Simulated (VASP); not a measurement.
## MgSe: elastic constants with PBEsol

The system is MgSe.

```
CELL_PARAMETERS angstrom
4.21950 0.00000 0.00000
-2.10975 3.65419 0.00000
0.00000 0.00000 6.78470
ATOMIC_POSITIONS crystal
Mg 0.66667 0.33333 0.49766
Mg 0.33333 0.66667 0.99766
Se 0.66667 0.33333 0.87734
Se 0.33333 0.66667 0.37734
```

```
Program                   : VASP 6.6.1
Task                      : elastic constants
Functional                : PBEsol
Potentials or basis       : VASP PAW PBE potentials, release 64 (Mg, Se)
Cutoff                    : 600 eV
k mesh                    : 6 × 6 × 4
Occupations               : gaussian, width 0.01 eV
Spin                      : no spin polarisation
Dipole correction         : no
Ions in elastic constants : relaxed
Further INCAR settings    : ALGO = Normal; EDIFF = 1e-08; IBRION = 6; POTIM = 0.015; NSW = 1; ISIF = 3
```

* Elastic constants C11, C12, C44: 69, 41, 14 GPa
* Voigt bulk modulus: 48 GPa
* Highest phonon frequency at Γ, LO-TO splitting left out: 289 cm⁻¹

Phonon frequencies in cm⁻¹ (negative: imaginary):
| q point | frequencies |
| --- | --- |
| (0.000, 0.000, 0.000) | 0 0 0 54 54 160 261 269 269 273 273 289 |

Elastic tensor in Voigt notation (GPa, in the Cartesian axes of the cell as first typed):
```
69 41 36  0  0  0
41 69 36  0  0  0
36 36 69  0  0  0
 0  0  0 14  0  0
 0  0  0  0 14  0
 0  0  0  0  0 14
```

Clamped-ion elastic tensor (GPa):
```
 95  30  20   0   0   0
 30  95  20   0   0   0
 20  20 102   0   0   0
  0   0   0  21   0   0
  0   0   0   0  21   0
  0   0   0   0   0  33
```

Wall time 29 min on 1 thread of Oxide Virtual Turin-like Processor, with other jobs on the host, peak memory 0.41 GiB.

Caveat: the PAW data sets were made with another functional, which shifts forces and pressure a little.
